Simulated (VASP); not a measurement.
C: relaxation of cell and atoms with PBE

Crystal: C.

```
CELL_PARAMETERS angstrom
3.61535 0.00000 0.00000
-1.80768 3.13099 0.00000
0.00000 0.00000 1.28391
ATOMIC_POSITIONS crystal
C 0.00000 0.00000 0.00000
```

The cell was generated, and may not be a known phase.

```
Program                : VASP 6.6.1
Task                   : relaxation of cell and atoms
Functional             : PBE
Potentials or basis    : VASP PAW PBE potentials, release 64 (C)
Cutoff                 : 600 eV
k mesh                 : 18 × 18 × 42
Occupations            : gaussian, width 0.1 eV
Spin                   : no spin polarisation
Dipole correction      : no
Further INCAR settings : ALGO = Normal; EDIFF = 1e-07; IBRION = 2; EDIFFG = -0.01; NSW = 100; ISIF = 3
```

```yaml
Relaxed_volume: 19.28 Å³/atom
Relaxed_cell: a = 4.167 Å, b = 4.167 Å, c = 1.282 Å, α = 90.00°, β = 90.00°, γ = 120.00°
Space_group_after_relaxing_to_0.1_Å: P6/mmm (No. 191)
Energy_gained_by_relaxing: 18.8 meV/atom
Ionic_steps: 11
Pressure_after_relaxing: 0.0 GPa
Band_gap_on_the_k_mesh: zero (bands 2 and 3 overlap by 14.62 eV)
```

The path:
```
step  energy change (eV)  largest force (eV/Å)  pressure (GPa)  volume (Å³)
   1              0.0000                0.0000           -0.04        14.53
   2              0.0036                0.0000            4.80        14.52
   3             -0.0004                0.0000            1.09        14.53
   4             -0.0016                0.0000            1.04        14.71
   5             -0.0051                0.0000            0.88        15.24
   6             -0.0114                0.0000            0.62        16.32
   7             -0.0184                0.0000            0.10        18.61
   8             -0.0188                0.0000           -0.07        19.40
   9             -0.0188                0.0000           -0.04        19.28
  10             -0.0179                0.0000            1.27        19.28
  11             -0.0188                0.0000            0.00        19.28
```

Final structure:
```xyz
1
Lattice="4.1675 0.0000 0.0000 -2.0837 3.6091 0.0000 0.0000 0.0000 1.2817" Properties=species:S:1:pos:R:3 pbc="T T T"
C     0.0000    0.0000    1.2817
```

Levels at points of the mesh, in eV from the Fermi level:
| k point | band 1 | band 2 | band 3 | band 4 | band 5 | band 6 |
| --- | --- | --- | --- | --- | --- | --- |
| (0.00, 0.00, 0.00) | -16.32 | -5.02 | -5.02 | 4.00 | 10.43 | 10.43 |
| (0.50, 0.00, 0.00) | -16.23 | -5.64 | -5.16 | 6.42 | 7.63 | 13.66 |
| (0.00, 0.00, 0.50) | -9.04 | 8.52 | 11.29 | 11.29 | 23.95 | 23.95 |
| (0.50, 0.00, 0.50) | -9.03 | 8.66 | 11.11 | 11.25 | 21.91 | 23.51 |

Wall time 4 min on 1 thread of AMD EPYC 9R45 96-Core Processor (Zen 5), with other jobs on the host, peak memory 0.16 GiB.

Caveat: the volume moved by over 15 % at a fixed basis, so the end points are rough.
